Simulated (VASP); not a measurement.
Wanted: the native input for a VASP 6.6.1 run.

```yaml
Task: electric field gradients
Functional: PBEsol
Potentials_or_basis: VASP PAW PBE potentials, release 64 (Se)
Cutoff: 400 eV
k_mesh: 6 × 6 × 5
Occupations: fermi-dirac, width 0.03 eV
Spin: no spin polarisation
Dipole_correction: no
Further_INCAR_settings: ALGO = Normal; EDIFF = 1e-08; NBANDS = 16
```

The structure of Se lies in POSCAR:

```
Se
1.0
    4.3661999489      0.0000000000      0.0000000000
   -2.1830999745      3.7812400738      0.0000000000
    0.0000000000      0.0000000000      4.9040640000
Se
3
Direct
    0.2254000000      0.0000000000      0.3333333333
    0.0000000000      0.2254000000      0.6666666667
    0.7746000000      0.7746000000      0.0000000000
```

This cell differs from its parent crystal: zz strain of -1 %.

These files were run (other wordings do the same):

INCAR

```
SYSTEM = Se
PREC     = Accurate       ! precision mode
ENCUT    = 400            ! plane-wave cutoff, eV
EDIFF    = 1E-8           ! SCF threshold, eV
ISMEAR   = -1             ! smearing method
SIGMA    = 0.03           ! smearing width, eV
LREAL    = .False.        ! projectors in reciprocal space
LASPH    = .True.         ! aspherical terms in the spheres
NELM     = 120            ! most SCF steps
ALGO     = Normal         ! electronic algorithm
ISIF     = 2              ! what is computed and relaxed
LWAVE    = .False.        ! write WAVECAR
LCHARG   = .False.        ! write CHGCAR
GGA      = PS             ! functional
LEFG     = .True.       
NBANDS   = 16             ! bands
GGA_COMPAT= .False.
```

KPOINTS

```
regular mesh
0
Gamma
  6 6 5
  0 0 0
```

Potentials or basis: VASP PAW PBE potentials, release 64 (Se).

Command:

```console
$ cat potpaw_PBE.64/Se/POTCAR > POTCAR
$ mpirun -np 1 vasp_std > vasp.out
```

It gave:

* Pressure: 1.2 GPa
* Largest force: 0.457 eV/Å
* Band gap on the k mesh: 1.21 eV (least direct gap 1.55 eV)
* Largest electric field gradient by atom: Se -488.0 V/Å²

Caveat: the cell differs from its parent crystal (zz strain of -1 %); without QUAD_EFG the Cq values of the log hold for a quadrupole moment of 1 mb, not for the nuclei; the PAW data sets were made with another functional, which shifts forces and pressure a little.

It used 23 s of CPU time on 1 thread of Intel(R) Xeon(R) Processor (Emerald Rapids), with other jobs on the host.
